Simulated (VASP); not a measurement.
# C19O in VASP: a series of runs

C19O is run at these levels: PBE; tasks: single point.

All numbers are computed with VASP 6.6.1; they aren't measurements. Logs are shortened: lines on timing, memory, paths and dates and some standing lists are left out, and cuts for length are marked.

### Step 1. The cell of the first run

The cell holds a slab with vacuum, 20 atoms: a = 7.398 Å, b = 7.398 Å, c = 13.000 Å, α = 90.00°, β = 90.00°, γ = 120.00°.

### Step 2. Single point, PBE

Input file INCAR:

```
ALGO = Normal
EDIFF = 1E-6
ENCUT = 1000
GGA = PE
GGA_COMPAT = F
ISIF = 2
ISMEAR = 0
LASPH = T
LCHARG = F
LREAL = Auto
LWAVE = F
NBANDS = 57
NELM = 120
NELMDL = -8
PREC = Accurate
SIGMA = 0.05
```

Input file KPOINTS:

```
k-points
0
Gamma
  2 2 1
```

Input file POSCAR:

```
C19O
1.0
    7.3980000000      0.0000000000      0.0000000000
   -3.6990000000      6.4068560000      0.0000000000
    0.0000000000      0.0000000000     13.0000000000
C O
19 1
Direct
   -0.0011441276     -0.0012498952      0.0620487436
    0.2237045373      0.1111529425      0.0620225545
    0.0010972647      0.3337859444      0.0620856782
    0.2214683494      0.4439726539      0.0620906423
    0.0005738695      0.6648831770      0.0620836406
    0.2219968629      0.7755993202      0.0620709298
    0.3344138946      0.0004745081      0.0620211688
    0.5547678126      0.1106276688      0.0620573201
    0.3338923989      0.3315041778      0.0620588340
    0.5552997993      0.4422155794      0.0620793862
    0.3321617991      0.6653881946      0.0621012641
    0.5570576207      0.7778369766      0.0621040282
    0.6672391771     -0.0017973241      0.0620857109
    0.8886541160      0.1089018829      0.0620740261
    0.6654782884      0.3320300356      0.0620788299
    0.8903764700      0.4444834184      0.0620877024
    0.6677489949      0.6671129966      0.0620929769
    0.8881256545      0.7773342518      0.0620549136
    0.0756089848      0.8319383181      0.3436329542
   -0.0180192672      0.6853972727      0.3913767957
```

Potentials or basis: VASP PAW PBE potentials, release 64 (C_h, O_h).

Started as:

```console
$ cat potpaw_PBE.64/C_h/POTCAR potpaw_PBE.64/O_h/POTCAR > POTCAR
$ mpirun -np 1 vasp_std > vasp.out
```

OUTCAR:

```text
EDIFF = 1E-6
   ENCUT = 1000
   GGA = PE
   ISIF = 2
   ISMEAR = 0
   LASPH = T
   LREAL = Auto
   NELM = 120
   NELMDL = -8
   PREC = Accurate

 ion  position               nearest neighbor table
   1  0.999  0.999  0.062-  14 1.41  18 1.42   2 1.44
   2  0.224  0.111  0.062-   9 1.41   7 1.42   1 1.44
   3  0.001  0.334  0.062-   4 1.41  16 1.42  14 1.44
   4  0.221  0.444  0.062-   3 1.41  11 1.42   9 1.44
   5  0.001  0.665  0.062-  16 1.41   6 1.42  18 1.44
   6  0.222  0.776  0.062-  11 1.41   5 1.42   7 1.44
[... 10 lines left out ...]
  17  0.668  0.667  0.062-  18 1.41  12 1.42  10 1.44
  18  0.888  0.777  0.062-  17 1.41   1 1.42   5 1.44
  19  0.076  0.832  0.344-  20 1.14
  20  0.982  0.685  0.391-  19 1.14

  LATTYP: Found a hexagonal cell.
 ALAT       =     7.3980000000
 C/A-ratio  =     1.7572316842

  Lattice vectors:

 A1 = (   7.3980000000,   0.0000000000,   0.0000000000)
 A2 = (  -3.6990000000,   6.4068560000,   0.0000000000)
 A3 = (   0.0000000000,   0.0000000000,  13.0000000000)

Analysis of symmetry for initial positions (statically):
=====================================================================
 Subroutine PRICEL returns:
 Original cell was already a primitive cell.

 Routine SETGRP: Setting up the symmetry group for a
 hexagonal supercell.

 Subroutine GETGRP returns: Found  1 space group operations
 (whereof  1 operations were pure point group operations)
 out of a pool of 24 trial point group operations.

The static configuration has the point symmetry C_1 .

Analysis of symmetry for dynamics (positions and initial velocities):
=====================================================================
 Subroutine PRICEL returns:
 Original cell was already a primitive cell.

 Routine SETGRP: Setting up the symmetry group for a
 hexagonal supercell.

 Subroutine GETGRP returns: Found  1 space group operations
 (whereof  1 operations were pure point group operations)
 out of a pool of 24 trial point group operations.

The dynamic configuration has the point symmetry C_1 .

 Subroutine INISYM returns: Found  1 space group operations
 (whereof  1 operations are pure point group operations),
 and found     1 'primitive' translations

----------------------------------------------------------------------------------------

                                     Primitive cell
[... 110 lines left out ...]
   IBRION =     -1    ionic relax: 0-MD 1-quasi-New 2-CG
   NFREE  =      0    steps in history (QN), initial steepest desc. (CG)
   ISIF   =      2    stress and relaxation
   ISYM   =      2    0-nonsym 1-usesym 2-fastsym
   POTIM  = 0.5000    time-step for ionic-motion
   TEBEG  =    0.0;   TEEND  =   0.0 temperature during run
   PSTRESS=    0.0 pullay stress
   NELECT =      82.0000    total number of electrons
   NUPDOWN=      -1.0000    fix difference up-down
   EMIN   =  10.00;   EMAX   =-10.00  energy-range for DOS
   EFERMI =   0.00;   METHOD = LEGACY
   ISMEAR =     0;   SIGMA  =   0.05  broadening in eV -4-tet -1-fermi 0-gaus
   EFERMI_NEDOS =   21; number of points for ismear=-14 and -15
   IALGO  =     38    algorithm
   IMIX   =      4    mixing-type and parameters
     AMIX     =   0.40;   BMIX     =  1.00
     AMIX_MAG =   1.60;   BMIX_MAG =  1.00
  volume/ion in A,a.u.               =      30.81       207.91
  Fermi-wavevector in a.u.,A,eV,Ry     =   0.835818  1.579468  9.504925  0.698592
  Thomas-Fermi vector in A             =   1.949440
   LORBIT       =      0    0 simple, 1 ext, 2 COOP (PROOUT), +10 PAW based schemes
   GGA     = PE    functional components
   LHFCALC =     F    Hartree Fock is set to
   AEXX    =    0.0000 exact exchange contribution
   IVDW    =     0    specifies the selected vdW correction
   LEPSILON=     F    determine dielectric tensor
   LRPA    =     F    only Hartree local field effects (RPA)
 non-spin polarized calculation
 Gauss-broadening in eV      SIGMA  =   0.05
  energy-cutoff  :     1000.00
  volume of cell :      616.17
 maximum number of plane-waves:     44250
 NGX is ok and might be reduce to    80

 number of electron      82.0000001 magnetization

 Free energy of the ion-electron system (eV)
  ---------------------------------------------------
  ext. energy  EPLUGINS =         0.00000000
  ---------------------------------------------------
  free energy    TOTEN  =      -180.89093237 eV

  energy without entropy =     -180.89069611  energy(sigma->0) =     -180.89081424

 E-fermi :  -1.4346     XC(G=0):  -3.9731

 val. band max:       -1.5429429534   @ k =   0.0000   0.0000   0.0000
 cond. band min:      -1.3262442795   @ k =   0.0000   0.0000   0.0000
 fundamental gap:      0.2166986739
 Fermi energy:        -1.4346134150

 k-point     1 :       0.0000    0.0000    0.0000
  band No.  band energies     occupation
      1     -26.4485      2.00000
      2     -20.9627      2.00000
      3     -18.4650      2.00000
      4     -18.4607      2.00000
      5     -18.3549      2.00000
      6     -18.3518      2.00000
[... 213 lines left out ...]
     52       3.7175      0.00000
     53       3.8997      0.00000
 [bands above 53 left out]

------------------------ aborting loop because EDIFF is reached ----------------------------------------

  FORCE on cell =-STRESS in cart. coord.  units (eV):
  Direction    XX          YY          ZZ          XY          YZ          ZX
  --------------------------------------------------------------------------------------
  -------------------------------------------------------------------------------------
  Total        0.8194606      0.8213871     -0.0867202      0.0040172     -0.0088898     -0.0013545
  in kB        2.1307672      2.1357767     -0.2254905      0.0104457     -0.0231153     -0.0035219
  external PRESSURE =       1.3470178 kB  Pullay stress =       0.0000000 kB

 VOLUME and BASIS-vectors are now :
 -----------------------------------------------------------------------------
  energy-cutoff  :     1000.00
  volume of cell :      616.17
      direct lattice vectors                 reciprocal lattice vectors
     7.398000000  0.000000000  0.000000000     0.135171668  0.078041398  0.000000000
    -3.699000000  6.406856000  0.000000000     0.000000000  0.156082796  0.000000000
     0.000000000  0.000000000 13.000000000     0.000000000  0.000000000  0.076923077

 POSITION                                       TOTAL-FORCE (eV/Angst)
 -----------------------------------------------------------------------------------
      3.69516      6.39885      0.80663         0.003310     -0.004668     -0.001033
      1.24381      0.71214      0.80629         0.003516     -0.001910     -0.001481
     -1.22656      2.13852      0.80711        -0.004553     -0.002394      0.000502
     -0.00383      2.84447      0.80718         0.003830     -0.000072     -0.000242
     -2.45516      4.25981      0.80709         0.000131      0.000754     -0.003759
     -1.22661      4.96915      0.80692        -0.004111      0.003544      0.000686
[... 12 lines left out ...]
     -2.51798      5.33011      4.46723         0.001022      0.006078     -0.004007
      4.72941      4.39124      5.08790        -0.001847     -0.007304      0.004902
 -----------------------------------------------------------------------------------
    total drift:                                0.000919     -0.000280      0.000590

  FREE ENERGIE OF THE ION-ELECTRON SYSTEM (eV)
  ---------------------------------------------------
  free  energy   TOTEN  =      -180.8909323675 eV

  energy  without entropy=     -180.8906961090  energy(sigma->0) =     -180.89081424
```

stdout:

```text
POSCAR found type information on POSCAR C O
 POSCAR found :  2 types and      20 ions
 scaLAPACK will be used
 LDA part: xc-table for (Slater+PW92), standard interpolation
 POSCAR, INCAR and KPOINTS ok, starting setup
 FFT: planning ... GRIDC
 FFT: planning ... GRID_SOFT
 FFT: planning ... GRID
 WAVECAR not read
 entering main loop
```

Wall time 21 min (1 thread of Intel Xeon Platinum 8375C at 2.90GHz (Ice Lake), shared host); peak memory 1.6 GiB.

Results:

```
Free energy            : -180.8909 eV
Largest force          : 0.009 eV/Å
Band gap on the k mesh : 0.22 eV
```

Forces on the atoms (eV/Å):
```
C    0.003 -0.005 -0.001
C    0.004 -0.002 -0.001
C   -0.005 -0.002  0.001
C    0.004  0.000  0.000
C    0.000  0.001 -0.004
C   -0.004  0.004  0.001
C   -0.004 -0.002  0.000
C    0.004  0.002  0.000
C   -0.001  0.003  0.001
C   -0.004  0.001  0.000
C    0.004 -0.001  0.000
C   -0.002 -0.005  0.000
C   -0.001  0.005  0.000
C   -0.004  0.002  0.000
C    0.004  0.000  0.000
C   -0.001 -0.001  0.002
C   -0.004 -0.002 -0.001
C    0.007  0.003  0.003
C    0.001  0.006 -0.004
O   -0.002 -0.007  0.005
```

Levels at points of the mesh, in eV from the valence-band top:
| k point | band 39 | band 40 | band 41 | band 42 | band 43 | band 44 |
| --- | --- | --- | --- | --- | --- | --- |
| (0.00, 0.00, 0.00) | -2.95 | 0.00 | 0.00 | 0.22 | 0.22 | 2.26 |
| (0.50, 0.00, 0.00) | -2.52 | -2.52 | -2.25 | 1.78 | 2.23 | 2.27 |
| (0.00, 0.50, 0.00) | -2.52 | -2.52 | -2.25 | 1.78 | 2.26 | 2.28 |
| (0.50, 0.50, 0.00) | -2.52 | -2.52 | -2.25 | 1.78 | 2.23 | 2.27 |

Caveat: the k points lie up to 0.49 Å⁻¹ apart; there is no dipole correction, which matters where the two faces differ.

### Step 3. Single point, PBE

Input file INCAR:

```
SYSTEM = C19O
PREC = Accurate ; ENCUT = 1000
EDIFF = 1E-6 ; ISMEAR = 0
SIGMA = 0.05 ; LREAL = Auto
LASPH = .True. ; NELM = 120
ALGO = Normal ; ISIF = 2
LWAVE = .False. ; LCHARG = .False.
GGA = PE ; NBANDS = 57
GGA_COMPAT = .False. ; NELMDL = -8
```

Input file KPOINTS:

```
regular mesh
0
Gamma
  2 2 1
  0 0 0
```

Input file POSCAR:

```
C19O
1.0
    7.3980000000      0.0000000000      0.0000000000
   -3.6990000000      6.4068560000      0.0000000000
    0.0000000000      0.0000000000     13.0000000000
C O
19 1
Direct
   -0.0003111478     -0.0024403545      0.0611880769
    0.2224868854      0.1089437627      0.0611511538
   -0.0010504459      0.3324457425      0.0612043846
    0.2231948315      0.4445678192      0.0612069231
    0.0012506017      0.6665085028      0.0612068462
    0.2209143954      0.7763648816      0.0612105385
    0.3323134600     -0.0008515877      0.0611454615
    0.5565153270      0.1112439549      0.0611609231
    0.3345854807      0.3331652842      0.0611891538
    0.5542277032      0.4429912269      0.0611748462
    0.3330207716      0.6642267284      0.0612173846
    0.5558128326      0.7756286391      0.0612185385
    0.6679178482     -0.0001367285      0.0611993846
    0.8875567284      0.1096625240      0.0611820769
    0.6663309387      0.3308657164      0.0611764615
    0.8891166396      0.4422624763      0.0612035385
    0.6656191833      0.6657906780      0.0612016154
    0.8898523299      0.7779082283      0.0612030000
    0.3031418875      0.8364640941      0.3535318462
    0.2024507578      0.6859804559      0.3973360000
```

Potentials or basis: VASP PAW PBE potentials, release 64 (C_h, O_h).

Started as:

```console
$ cat potpaw_PBE.64/C_h/POTCAR potpaw_PBE.64/O_h/POTCAR > POTCAR
$ mpirun -np 1 vasp_std > vasp.out
```

OUTCAR:

```text
SYSTEM = C19O
   PREC = Accurate
   ENCUT = 1000
   EDIFF = 1E-6
   ISMEAR = 0
   LREAL = Auto
   LASPH = .True.
   NELM = 120
   ISIF = 2
   GGA = PE
   NELMDL = -8

 ion  position               nearest neighbor table
   1  1.000  0.998  0.061-  18 1.41   2 1.43  14 1.44
   2  0.222  0.109  0.061-   7 1.41   1 1.43   9 1.44
   3  0.999  0.332  0.061-  16 1.41  14 1.43   4 1.44
   4  0.223  0.445  0.061-  11 1.41   9 1.43   3 1.44
   5  0.001  0.667  0.061-   6 1.41  18 1.43  16 1.44
   6  0.221  0.776  0.061-   5 1.41   7 1.43  11 1.44
[... 10 lines left out ...]
  17  0.666  0.666  0.061-  12 1.41  10 1.43  18 1.44
  18  0.890  0.778  0.061-   1 1.41   5 1.43  17 1.44
[... 441 lines left out ...]
  Total        0.8177979      0.8272826     -0.1063331      0.0032266     -0.0093119      0.0021016
  in kB        2.1264440      2.1511062     -0.2764882      0.0083900     -0.0242129      0.0054645
  external PRESSURE =       1.3336873 kB  Pullay stress =       0.0000000 kB

 VOLUME and BASIS-vectors are now :
 -----------------------------------------------------------------------------
  energy-cutoff  :     1000.00
  volume of cell :      616.17
      direct lattice vectors                 reciprocal lattice vectors
     7.398000000  0.000000000  0.000000000     0.135171668  0.078041398  0.000000000
    -3.699000000  6.406856000  0.000000000     0.000000000  0.156082796  0.000000000
     0.000000000  0.000000000 13.000000000     0.000000000  0.000000000  0.076923077

 POSITION                                       TOTAL-FORCE (eV/Angst)
 -----------------------------------------------------------------------------------
      3.70572      6.39122      0.79544         0.001088      0.003847     -0.000827
      1.24297      0.69799      0.79496        -0.005530      0.001119      0.002211
      6.16051      2.12993      0.79566         0.004054     -0.000840     -0.001461
      0.00674      2.84828      0.79569        -0.001727     -0.005008      0.001333
     -2.45616      4.27022      0.79569        -0.004413     -0.002666      0.002616
     -1.23745      4.97406      0.79574         0.004303      0.001977     -0.004983
[... 12 lines left out ...]
     -0.85144      5.35911      4.59591         0.004142      0.009475     -0.008710
     -1.03971      4.39498      5.16537        -0.003110     -0.009517      0.005557
 -----------------------------------------------------------------------------------
    total drift:                               -0.000720      0.000242     -0.000198

  FREE ENERGIE OF THE ION-ELECTRON SYSTEM (eV)
  ---------------------------------------------------
  free  energy   TOTEN  =      -180.8898185213 eV

  energy  without entropy=     -180.8895852721  energy(sigma->0) =     -180.88970190
```

stdout:

```text
POSCAR found type information on POSCAR C O
 POSCAR found :  2 types and      20 ions
 scaLAPACK will be used
 LDA part: xc-table for (Slater+PW92), standard interpolation
 POSCAR, INCAR and KPOINTS ok, starting setup
 FFT: planning ... GRIDC
 FFT: planning ... GRID_SOFT
 FFT: planning ... GRID
 WAVECAR not read
 entering main loop
```

Wall time 16 min (1 thread of Intel Xeon Platinum 8559C (Emerald Rapids), shared host); peak memory 1.6 GiB.

Results:

* Free energy: -180.8898 eV
* Largest force: 0.014 eV/Å
* Band gap on the k mesh: 0.22 eV

Forces in eV/Å, atoms in the order of the input:
```
C    0.001  0.004 -0.001
C   -0.006  0.001  0.002
C    0.004 -0.001 -0.001
C   -0.002 -0.005  0.001
C   -0.004 -0.003  0.003
C    0.004  0.002 -0.005
C    0.004 -0.002  0.000
C    0.001 -0.007  0.001
C   -0.002 -0.001 -0.002
C    0.005  0.003  0.002
C    0.000  0.005  0.001
C   -0.005  0.005  0.000
C   -0.006 -0.003 -0.001
C    0.005  0.002  0.003
C   -0.001  0.006 -0.001
C   -0.002  0.002  0.000
C    0.005 -0.005  0.000
C    0.000 -0.003  0.000
C    0.004  0.009 -0.009
O   -0.003 -0.010  0.006
```

Caveat: the k points lie up to 0.49 Å⁻¹ apart; there is no dipole correction, which matters where the two faces differ.
